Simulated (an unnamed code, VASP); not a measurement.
One calculation of InP, two programs

```
CELL_PARAMETERS angstrom
0.00000 2.88355 2.85500
2.88355 0.00000 2.85500
2.88355 2.88355 0.00000
ATOMIC_POSITIONS crystal
In 0.00000 0.00000 0.00000
P 0.50000 0.50000 0.50000
```

Change from the starting cell: equal xx and yy strain of +1 %.

Alike in both runs: task single point; functional PBE; k mesh 11 × 11 × 11; occupations fermi-dirac, width 0.03 eV; no spin polarisation.

|  | VASP | unnamed code |
| --- | --- | --- |
| version | VASP 6.6.1 | unnamed code |
| potentials or method | VASP PAW PBE potentials, release 64 (In_d, P), cutoff 520 eV | all-electron LAPW, scalar-relativistic |

|  | VASP | unnamed code | unnamed code less VASP |
| --- | --- | --- | --- |
| pressure (GPa) | -6.3 | -6.2 | +0.04 |
| traceless stress, the component that is largest in VASP (GPa) | 0.48 | 0.49 | +0.002 |

The unnamed code ran all-electron here, and VASP with PAW potentials.

Run times:

- unnamed code: 15 s of wall time on 1 thread of an Intel Xeon 6975P-C (Granite Rapids), started by `dft run input.yaml --threads 1 --pin off --max-ram 3072MiB --backend cpu --events-out ev --progress --plain --runs-dir out`.

Each time is that of a single run on a host shared with other jobs, which can slow it. A run may also have computed things that aren't shown. The unnamed code was a development build.
